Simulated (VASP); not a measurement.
Wanted: the native input for a VASP 6.6.1 run.

```yaml
Task: relaxation of the atoms
Functional: PBEsol
Potentials_or_basis: VASP PAW PBE potentials, release 64 (Ga_d, P)
Cutoff: 450 eV
k_mesh: 8 × 8 × 8
Occupations: gaussian, width 0.02 eV
Spin: no spin polarisation
Dipole_correction: no
Further_INCAR_settings: ALGO = Normal; EDIFF = 1e-07; IBRION = 2; EDIFFG = -0.002; NSW = 60
```

The structure of GaP (e600) lies in POSCAR:

```
GaP
1.0
   -0.0144209229      2.7066636952      2.7310958741
    2.7066636952     -0.0144209229      2.7310958741
    2.6922427723      2.6922427723      0.0000000000
Ga P
1 1
Direct
   -0.0007741667     -0.0007741667      0.0007741667
    0.2507741667      0.2507741667      0.2492258333
```

This cell differs from its parent crystal: strained cell.

The input as run:

INCAR

```
PREC = Accurate
ENCUT = 450
EDIFF = 1E-7
ISMEAR = 0
SIGMA = 0.02
LREAL = F
LASPH = T
NELM = 120
ALGO = Normal
ISIF = 2
LWAVE = F
LCHARG = F
GGA = PS
IBRION = 2
NSW = 60
EDIFFG = -0.002
GGA_COMPAT = F
NELMIN = 4
```

KPOINTS

```
Automatic mesh
0
Gamma
  8 8 8
```

Potentials or basis: VASP PAW PBE potentials, release 64 (Ga_d, P).

Run with:

```sh
$ cat potpaw_PBE.64/Ga_d/POTCAR potpaw_PBE.64/P/POTCAR > POTCAR
$ mpirun -np 1 vasp_std > vasp.out
```

It gave:

```
Energy gained by relaxing : 0.0 meV/atom
Ionic steps               : 2
Pressure after relaxing   : 0.3 GPa
Band gap on the k mesh    : 1.41 eV, indirect (least direct gap 1.78 eV)
```

Caveat: the cell differs from its parent crystal (strained cell); the PAW data sets were made with another functional, which shifts forces and pressure a little.

Wall time 43 s on 1 thread of Intel Xeon 6975P-C, on a shared host, peak memory 0.18 GiB.
